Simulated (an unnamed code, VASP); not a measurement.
## One calculation of Al3BN2, two programs

```xyz
6
Lattice="5.1470 0.0000 0.0000 -2.5735 4.4575 0.0000 0.0000 0.0000 2.6986" Properties=species:S:1:pos:R:3 pbc="T T T"
Al    2.5735    0.0000    1.3493
Al   -1.2868    2.2287    1.3493
Al    1.2868    2.2287    1.3493
B     0.0000    0.0000    1.3493
N     0.0000    2.9716    0.0000
N     2.5735    1.4858    0.0000
```

Alike in both runs: task relaxation of cell and atoms; functional PBE; k mesh 6 × 6 × 6; occupations gaussian, width 0.1 eV; no spin polarisation.

```csv
,VASP,unnamed code
version,VASP 6.6.1,unnamed code
potentials or method,"VASP PAW PBE potentials, release 64 (Al, B, N)","scalar-relativistic, plane waves, PAW"
plane-wave cutoff (eV),600,420
valence electrons in the cell,22,22
```

|  | VASP | unnamed code | unnamed code less VASP |
| --- | --- | --- | --- |
| gap on the k mesh at the Fermi level, each at its own relaxed structure (eV) | none | none | - |
| relaxed volume (Å³/atom) | 10.30 | 10.31 | +0.010 |
| relaxed length of the cell vector where the two differ most in proportion (Å) | 5.127 | 5.131 | +0.0039 |

A gap of «none» marks a metal or a gap that the smearing closes.

The k mesh is coarse, so the values compare programs but aren't converged.

Time and hardware:

- unnamed code: 18 s of wall time on 1 thread of an Intel Xeon at 2.7 GHz, started by `dft run input.yaml --threads 1 --pin off --max-ram 2560MiB --backend cpu --events-out ev --progress --plain --runs-dir out`.

Each run was timed once on a host shared with other jobs, which can slow it. The unnamed code's time covers its whole relaxation, of 5 steps. The unnamed code was a development build.
